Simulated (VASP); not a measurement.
Write the native input for VASP 6.6.1 that does the following.

```yaml
Task: relaxation of cell and atoms
Functional: RPBE
Potentials_or_basis: VASP PAW PBE potentials, release 64 (Mn_sv)
Cutoff: 680 eV
k_mesh: 11 × 11 × 11
Occupations: fermi-dirac, width 0.05 eV
Spin: collinear spin, antiferromagnetic start
Starting_moments: "[3.0, -3.0] μB"
Dipole_correction: no
Further_INCAR_settings: ALGO = Normal; EDIFF = 1e-07; IBRION = 2; EDIFFG = -0.01; NSW = 80; ISIF = 3
```

The structure of Mn lies in POSCAR:

```
Mn
1.0
    0.0000000000      2.5125686141      2.5125686141
    2.5125686141      0.0000000000      2.5125686141
    2.5125686141      2.5125686141      0.0000000000
Mn
2
Direct
    0.1250000000      0.1250000000      0.1250000000
    0.8750000000      0.8750000000      0.8750000000
```

This isn't the form of Mn at room conditions, which is a 58-atom cubic cell.

The input as run:

INCAR

```
SYSTEM = Mn
  PREC = Accurate
  ENCUT = 680
  EDIFF = 1E-7
  ISMEAR = -1
  SIGMA = 0.05
  LREAL = .False.
  LASPH = .True.
  NELM = 200
  ALGO = Normal
  ISIF = 3
  LWAVE = .False.
  LCHARG = .False.
  ISPIN = 2
  MAGMOM = 3 -3
  LORBIT = 11
  LMAXMIX = 4
  GGA = RP
  IBRION = 2
  NSW = 80
  EDIFFG = -0.01
  GGA_COMPAT = .False.
  NELMIN = 4
```

KPOINTS

```
regular mesh
0
Gamma
  11 11 11
  0 0 0
```

Potentials or basis: VASP PAW PBE potentials, release 64 (Mn_sv).

The run is started by

```sh
$ cat potpaw_PBE.64/Mn_sv/POTCAR > POTCAR
$ mpirun -np 1 vasp_std > vasp.out
```

It gave:

- Relaxed volume: 18.02 Å³/atom
- Relaxed cell: a = 3.708 Å, b = 3.708 Å, c = 3.708 Å, α = 60.00°, β = 60.00°, γ = 60.00°
- Space group after relaxing (to 0.1 Å): Fd-3m (No. 227)
- Energy gained by relaxing: 49.6 meV/atom
- Ionic steps: 3
- Pressure after relaxing: 0.0 GPa
- Band gap on the k mesh: zero (filled and empty bands touch)
- Net moment: 0.00 μB per cell
- Site moments: Mn +2.53, -2.53 μB
- Valence electrons inside the program's atomic spheres: Mn 13.02

Caveat: the antiferromagnetic order is the one typed at the start, and another may lie lower; the PAW data sets were made with another functional, which shifts forces and pressure a little.

Wall time 8.2 min on 1 thread of Intel(R) Xeon(R) Platinum 8488C (Sapphire Rapids), on a shared host, peak memory 0.23 GiB.
